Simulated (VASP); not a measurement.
Runs of VASP 6.6.1 on Tl. The structure is that of space group Im-3m (No. 229), or close to it. The cells are those of the table. 

| cell | gap on the mesh (eV) | pressure (GPa) |
| --- | --- | --- |
| a = 3.402 Å, angles 107.6, 110.4, 110.4°, 1 atom | none | -0.3 |
| a = 3.396 Å, angles 107.9, 110.3, 110.3°, 1 atom | none | -0.1 |
| a = 3.373 Å, angles 108.9, 109.7, 109.7°, 1 atom | none | 0.5 |
| a = 3.384 Å, angles 108.4, 110.0, 110.0°, 1 atom | none | (a) |

Alike in all rows: task single point; level r2SCAN; potentials or basis VASP PAW PBE potentials, release 64 (Tl_d); no spin polarisation; k mesh 18 × 18 × 18; cutoff (eV) 520; smearing gaussian 0.15 eV.

Task: Estimate the missing entries.

Result: (a) 0.2.

Caveats: the PAW data sets were made with another functional, which shifts forces and pressure a little; spin-orbit coupling is left out, which moves the levels of the heavy elements.

A k mesh can miss the band edges, and the runs leave out spin-orbit coupling on Tl.

A gap of «none» marks levels without a gap at the run's occupations.

Run times: 4 timed runs behind this (r2SCAN single point) needed 4.7 to 5.4 min of wall time each, on one MPI rank of Intel Xeon 6975P-C (Granite Rapids). Launch command: `mpirun -np 1 vasp_std > vasp.out`. The hosts were shared with other jobs, which can slow a run.
